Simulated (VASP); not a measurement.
# PbS: single point with HSE06

The system is PbS.

```
CELL_PARAMETERS angstrom
0.00000 2.95000 2.95000
2.95000 0.00000 2.95000
2.95000 2.95000 0.00000
ATOMIC_POSITIONS crystal
Pb 0.00000 0.00000 0.00000
S 0.50000 0.50000 0.50000
```

```json
{
 "Program": "VASP 6.6.1",
 "Task": "single point",
 "Functional": "HSE06",
 "Potentials or basis": "VASP PAW PBE potentials, release 64 (Pb_d, S)",
 "Cutoff": "520 eV",
 "k mesh": "7 × 7 × 7",
 "Occupations": "fermi-dirac, width 0.05 eV",
 "Spin": "no spin polarisation"
}
```

The pressure is 2.0 GPa.

Levels at points of the mesh, in eV from the Fermi level:
| k point | band 6 | band 7 | band 8 | band 9 | band 10 | band 11 | band 12 | band 13 | band 14 | band 15 |
| --- | --- | --- | --- | --- | --- | --- | --- | --- | --- | --- |
| (0.00, 0.00, 0.00) | -15.74 | -6.81 | -3.07 | -3.07 | -3.07 | 5.66 | 5.66 | 5.66 | 6.95 | 6.95 |

Wall time 32 min on 2 MPI ranks on AMD EPYC 9R45 96-Core Processor (Zen 5), with other jobs on the host, peak memory 0.29 GiB a rank.

Caveat: this odd mesh misses L, so gap, dielectric constants and Born charges aren't listed; the PAW data sets were made with another functional, which shifts forces and pressure a little; spin-orbit coupling is left out, which moves the levels of the heavy elements.
